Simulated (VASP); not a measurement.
# BN in VASP: notebook

The runs below take BN through single point, relaxation of the atoms, with HSE06, PBEsol.

Program: VASP 6.6.1. These are calculated values, not measurements. Logs are shortened: lines on timing, memory, paths and dates and some standing lists are left out, and cuts for length are marked.

## (1) The cell of the first run

The cell holds a slab with vacuum, 2 atoms: a = 2.604 Å, b = 2.604 Å, c = 15.000 Å, α = 90.00°, β = 90.00°, γ = 120.00°.

## (2) Single point, HSE06

POSCAR

```
BN
1.0
    2.6037820000      0.0000000000      0.0000000000
   -1.3018910000      2.2549420000      0.0000000000
    0.0000000000      0.0000000000     15.0000000000
B N
1 1
Direct
    0.3333330000      0.6666670000      0.5000000000
    0.6666670000      0.3333330000      0.5000000000
```

INCAR.step1

```
PREC = Accurate
ENCUT = 520
EDIFF = 1E-5
ISMEAR = -1
SIGMA = 0.05
LREAL = False
LASPH = True
NELM = 120
ALGO = Normal
ISIF = 2
LWAVE = True
GGA = PE
NBANDS = 11
GGA_COMPAT = False
NELMDL = -8
```

INCAR.step2

```
PREC = Accurate
ENCUT = 520
EDIFF = 1E-6
ISMEAR = -1
SIGMA = 0.05
LREAL = False
LASPH = True
NELM = 120
ALGO = Normal
ISIF = 2
LWAVE = False
LCHARG = True
GGA = PE
LHFCALC = True
HFSCREEN = 0.2079
PRECFOCK = Normal
LELF = True
LVHAR = True
ISTART = 1
NBANDS = 11
GGA_COMPAT = False
```

KPOINTS

```
Automatic mesh
0
Gamma
  6 6 1
```

Potentials or basis: VASP PAW PBE potentials, release 64 (B, N).

The run is started by

```sh
$ cat potpaw_PBE.64/B/POTCAR potpaw_PBE.64/N/POTCAR > POTCAR
$ cp INCAR.step1 INCAR
$ mpirun -np 1 vasp_std > vasp.out
$ cp INCAR.step2 INCAR
$ mpirun -np 1 vasp_std > vasp.out
```

OUTCAR:

```text
PREC = Accurate
   ENCUT = 520
   EDIFF = 1E-6
   ISMEAR = -1
   LREAL = False
   LASPH = True
   NELM = 120
   ISIF = 2
   GGA = PE
   LHFCALC = True
   HFSCREEN = 0.2079
   PRECFOCK = Normal
   ISTART = 1

 ion  position               nearest neighbor table
   1  0.333  0.667  0.500-   2 1.50   2 1.50   2 1.50
   2  0.667  0.333  0.500-   1 1.50   1 1.50   1 1.50

  LATTYP: Found a hexagonal cell.
 ALAT       =     2.6037820000
 C/A-ratio  =     5.7608509468

  Lattice vectors:

 A1 = (   2.6037820000,   0.0000000000,   0.0000000000)
 A2 = (  -1.3018910000,   2.2549420000,   0.0000000000)
 A3 = (   0.0000000000,   0.0000000000,  15.0000000000)

Analysis of symmetry for initial positions (statically):
=====================================================================
 Subroutine PRICEL returns:
 Original cell was already a primitive cell.

 Routine SETGRP: Setting up the symmetry group for a
 hexagonal supercell.

 Subroutine GETGRP returns: Found 12 space group operations
 (whereof 12 operations were pure point group operations)
 out of a pool of 24 trial point group operations.

The static configuration has the point symmetry D_3h.

Analysis of symmetry for dynamics (positions and initial velocities):
=====================================================================
 Subroutine PRICEL returns:
 Original cell was already a primitive cell.

 Routine SETGRP: Setting up the symmetry group for a
 hexagonal supercell.

 Subroutine GETGRP returns: Found 12 space group operations
 (whereof 12 operations were pure point group operations)
 out of a pool of 24 trial point group operations.

The dynamic configuration has the point symmetry D_3h.

 Subroutine INISYM returns: Found 12 space group operations
 (whereof 12 operations are pure point group operations),
 and found     1 'primitive' translations

----------------------------------------------------------------------------------------

                                     Primitive cell

  volume of cell :      88.0707

  direct lattice vectors                    reciprocal lattice vectors
     2.603782000  0.000000000  0.000000000     0.384056730  0.221735193  0.000000000
    -1.301891000  2.254942000  0.000000000     0.000000000  0.443470386  0.000000000
     0.000000000  0.000000000 15.000000000     0.000000000  0.000000000  0.066666667

  length of vectors
     2.603782000  2.603782556 15.000000000     0.443470481  0.443470386  0.066666667

  position of ions in fractional coordinates (direct lattice)
     0.333333000  0.666667000  0.500000000
     0.666667000  0.333333000  0.500000000

  ion indices of the primitive-cell ions
   primitive index   ion index
                 1           1
                 2           2

----------------------------------------------------------------------------------------

 KPOINTS: Automatic mesh

Automatic generation of k-mesh.
 Grid dimensions read from file:
 generate k-points for:    6    6    1

 Generating k-lattice:

  Cartesian coordinates                     Fractional coordinates (reciprocal lattice)
     0.064009455  0.036955866  0.000000000     0.166666667 -0.000000000  0.000000000
     0.000000000  0.073911731  0.000000000     0.000000000  0.166666667  0.000000000
     0.000000000  0.000000000  0.066666667     0.000000000  0.000000000  1.000000000

  Length of vectors
     0.073911747  0.073911731  0.066666667

  Shift w.r.t. Gamma in fractional coordinates (k-lattice)
     0.000000000  0.000000000  0.000000000

 Subroutine IBZKPT returns following result:
 ===========================================

 Found      7 irreducible k-points:

 Following reciprocal coordinates:
            Coordinates               Weight
  0.000000  0.000000  0.000000      1.000000
  0.166667  0.000000  0.000000      6.000000
  0.333333  0.000000  0.000000      6.000000
  0.500000 -0.000000  0.000000      3.000000
  0.166667  0.166667  0.000000      6.000000
  0.333333  0.166667  0.000000     12.000000
  0.333333  0.333333  0.000000      2.000000
   k-points           NKPTS =      7   k-points in BZ     NKDIM =     36   number of bands    NBANDS=     11
   number of dos      NEDOS =    301   number of ions     NIONS =      2
   total plane-waves  NPLWV =  44800
   dimension x,y,z NGX =    20 NGY =   20 NGZ =  112
   dimension x,y,z NGXF=    40 NGYF=   40 NGZF=  224
   ions per type =               1   1
   NGX,Y,Z   is equivalent  to a cutoff of  12.77, 12.77, 12.41 a.u.
   NGXF,Y,Z  is equivalent  to a cutoff of  25.54, 25.54, 24.83 a.u.
 SYSTEM =  unknown system
   PREC   = accura    normal or accurate (medium, high low for compatibility)
   ISTART =      1    job   : 0-new  1-cont  2-samecut
   ICHARG =      0    charge: 1-file 2-atom 10-const
   ISPIN  =      1    spin polarized calculation?
   LNONCOLLINEAR =      F non collinear calculations
   LSORBIT =      F    spin-orbit coupling
   LASPH  =      T    aspherical Exc in radial PAW
   ENCUT  =  520.0 eV  38.22 Ry    6.18 a.u.   4.84  4.84 27.89*2*pi/ulx,y,z
   NELM   =    120;   NELMIN=  2; NELMDL=  0     # of ELM steps
   EDIFF  = 0.1E-05   stopping-criterion for ELM
   LREAL  =      F    real-space projection
   EDIFFG = 0.1E-04   stopping-criterion for IOM
   NSW    =      0    number of steps for IOM
   IBRION =     -1    ionic relax: 0-MD 1-quasi-New 2-CG
   NFREE  =      0    steps in history (QN), initial steepest desc. (CG)
   ISIF   =      2    stress and relaxation
   ISYM   =      3    0-nonsym 1-usesym 2-fastsym
   POTIM  = 0.5000    time-step for ionic-motion
   TEBEG  =    0.0;   TEEND  =   0.0 temperature during run
   PSTRESS=    0.0 pullay stress
   NELECT =       8.0000    total number of electrons
   NUPDOWN=      -1.0000    fix difference up-down
   EMIN   =  10.00;   EMAX   =-10.00  energy-range for DOS
   EFERMI =   0.00;   METHOD = LEGACY
   ISMEAR =    -1;   SIGMA  =   0.05  broadening in eV -4-tet -1-fermi 0-gaus
   EFERMI_NEDOS =   21; number of points for ismear=-14 and -15
   IALGO  =     38    algorithm
   IMIX   =      1    mixing-type and parameters
     AMIX     =   0.40;   BMIX     =  1.00
     AMIX_MAG =   1.60;   BMIX_MAG =  1.00
  volume/ion in A,a.u.               =      44.04       297.17
  Fermi-wavevector in a.u.,A,eV,Ry     =   0.735915  1.390678  7.368522  0.541571
  Thomas-Fermi vector in A             =   1.829228
   LORBIT       =      0    0 simple, 1 ext, 2 COOP (PROOUT), +10 PAW based schemes
   GGA     = PE    functional components
   LHFCALC =     T    Hartree Fock is set to
   PRECFOCK=normal    Normal, Fast or Accurate (Low or Medium for compatibility)
   ENCUT4O =  -1.0   cutoff for four orbital integrals eV
   NKREDX  =     1    reduce k-point grid by
   NKREDY  =     1    reduce k-point grid by
   NKREDZ  =     1    reduce k-point grid by
   AEXX    =    0.2500 exact exchange contribution
   HFSCREEN=    0.2079 screening length (either q_TF or 0.3 A-1)
   HFSCREENC=   0.2079 screening length for correlation (either q_TF or 0.3 A-1)
   ENCUTFOCK=  -1.0 apply spherical cutoff to Coloumb kernel
   IVDW    =     0    specifies the selected vdW correction
   LEPSILON=     F    determine dielectric tensor
   LRPA    =     F    only Hartree local field effects (RPA)
 non-spin polarized calculation
  energy-cutoff  :      520.00
  volume of cell :       88.07
 maximum number of plane-waves:      2403
 NGX is ok and might be reduce to    20
  NGX = 16; NGY = 16; NGZ = 90

 number of electron       7.9999999 magnetization

 Free energy of the ion-electron system (eV)
  ---------------------------------------------------
  ext. energy  EPLUGINS =         0.00000000
  ---------------------------------------------------
  free energy    TOTEN  =       -20.19403486 eV

  energy without entropy =      -20.19403486  energy(sigma->0) =      -20.19403486

 E-fermi :  -3.9643     XC(G=0):  -2.4446

 val. band max:       -5.0169052325   @ k =   0.3333   0.3333   0.0000
 cond. band min:       0.6991324606   @ k =   0.0000   0.0000   0.0000
 fundamental gap:      5.7160376930
 Fermi energy:        -3.9642743723

 k-point     1 :       0.0000    0.0000    0.0000
  band No.  band energies     occupation
      1     -23.7426      2.00000
      2     -10.1278      2.00000
      3      -6.6820      2.00000
      4      -6.6819      2.00000
      5       0.6991      0.00000
      6       1.6223      0.00000
      7       1.9325      0.00000
      8       3.8909      0.00000
      9       4.4456      0.00000
     10       7.3488      0.00000
     11       7.3489      0.00000

 k-point     2 :       0.1667    0.0000    0.0000
  band No.  band energies     occupation
      1     -23.2195      2.00000
      2      -9.4162      2.00000
      3      -8.7134      2.00000
      4      -7.5292      2.00000
      5       1.5458      0.00000
      6       2.3942      0.00000
      7       2.7632      0.00000
      8       4.5585      0.00000
      9       5.2526      0.00000
     10       6.8746      0.00000
     11       6.9630      0.00000

 k-point     3 :       0.3333    0.0000    0.0000
  band No.  band energies     occupation
      1     -21.8353      2.00000
      2     -12.3310      2.00000
      3      -8.8506      2.00000
      4      -7.4823      2.00000
      5       2.9926      0.00000
      6       3.8478      0.00000
      7       5.0794      0.00000
      8       5.1355      0.00000
      9       6.0439      0.00000
     10       7.3830      0.00000
     11       8.1140      0.00000

 k-point     4 :       0.5000   -0.0000    0.0000
  band No.  band energies     occupation
      1     -20.7649      2.00000
      2     -14.3023      2.00000
      3      -9.3953      2.00000
      4      -5.8822      2.00000
      5       0.8759      0.00000
      6       5.0972      0.00000
      7       8.0544      0.00000
      8       8.3736      0.00000
      9       8.6715      0.00000
     10       9.1355      0.00000
     11       9.2936      0.00000

 k-point     5 :       0.1667    0.1667    0.0000
  band No.  band energies     occupation
      1     -22.2521      2.00000
      2     -10.9744      2.00000
      3      -9.1962      2.00000
      4      -8.0753      2.00000
      5       3.1789      0.00000
      6       3.5365      0.00000
      7       4.4001      0.00000
      8       4.7843      0.00000
      9       6.7401      0.00000
     10       6.8599      0.00000
     11       8.0049      0.00000

 k-point     6 :       0.3333    0.1667    0.0000
  band No.  band energies     occupation
      1     -20.8442      2.00000
      2     -13.4647      2.00000
      3     -10.6192      2.00000
      4      -6.0104      2.00000
      5       1.4947      0.00000
      6       6.1906      0.00000
      7       7.2953      0.00000
      8       7.4222      0.00000
      9       8.1068      0.00000
     10       9.2893      0.00000
     11      10.1878      0.00000

 k-point     7 :       0.3333    0.3333    0.0000
  band No.  band energies     occupation
      1     -20.2356      2.00000
      2     -12.9587      2.00000
      3     -12.7970      2.00000
      4      -5.0169      2.00000
      5       0.7568      0.00000
      6       8.2080      0.00000
      7       8.9469      0.00000
      8      10.1457      0.00000
      9      10.5556      0.00000
     10      11.2533      0.00000
     11      11.4289      0.00000

------------------------ aborting loop because EDIFF is reached ----------------------------------------

  FORCE on cell =-STRESS in cart. coord.  units (eV):
  Direction    XX          YY          ZZ          XY          YZ          ZX
  --------------------------------------------------------------------------------------
  -------------------------------------------------------------------------------------
  Total       -4.8640386     -4.8640414     -0.0148067      0.0000000      0.0000000      0.0000000
  in kB      -88.4863617    -88.4864121     -0.2693624      0.0000000      0.0000000      0.0000000
  external PRESSURE =     -59.0807121 kB  Pullay stress =       0.0000000 kB

 VOLUME and BASIS-vectors are now :
 -----------------------------------------------------------------------------
  energy-cutoff  :      520.00
  volume of cell :       88.07
      direct lattice vectors                 reciprocal lattice vectors
     2.603782000  0.000000000  0.000000000     0.384056730  0.221735193  0.000000000
    -1.301891000  2.254942000  0.000000000     0.000000000  0.443470386  0.000000000
     0.000000000  0.000000000 15.000000000     0.000000000  0.000000000  0.066666667

 POSITION                                       TOTAL-FORCE (eV/Angst)
 -----------------------------------------------------------------------------------
     -0.00000      1.50330      7.50000         0.000000     -0.000000      0.000000
      1.30189      0.75165      7.50000        -0.000000      0.000000      0.000000
 -----------------------------------------------------------------------------------
    total drift:                               -0.000805      0.000415      0.000000

  FREE ENERGIE OF THE ION-ELECTRON SYSTEM (eV)
  ---------------------------------------------------
  free  energy   TOTEN  =       -20.1940348625 eV

  energy  without entropy=      -20.1940348624  energy(sigma->0) =      -20.19403486
```

It took 1.9 min on 1 thread of AMD EPYC 7R43 (Zen 3), shared host; peak memory 0.26 GiB.

What came out:

| Quantity | Value |
| --- | --- |
| Free energy | -20.1940 eV |
| Band gap on the k mesh | 5.72 eV, indirect (least direct gap 5.77 eV) |

Levels at points of the mesh, in eV from the valence-band top:
| k point | band 2 | band 3 | band 4 | band 5 | band 6 | band 7 |
| --- | --- | --- | --- | --- | --- | --- |
| (0.00, 0.00, 0.00) | -5.11 | -1.67 | -1.67 | 5.72 | 6.64 | 6.95 |
| (0.50, 0.00, 0.00) | -9.29 | -4.38 | -0.87 | 5.89 | 10.11 | 13.07 |

Caveat: the k points lie up to 0.46 Å⁻¹ apart; the PAW data sets were made with another functional, which shifts forces and pressure a little.

(Part 1 of 2 ends here.)
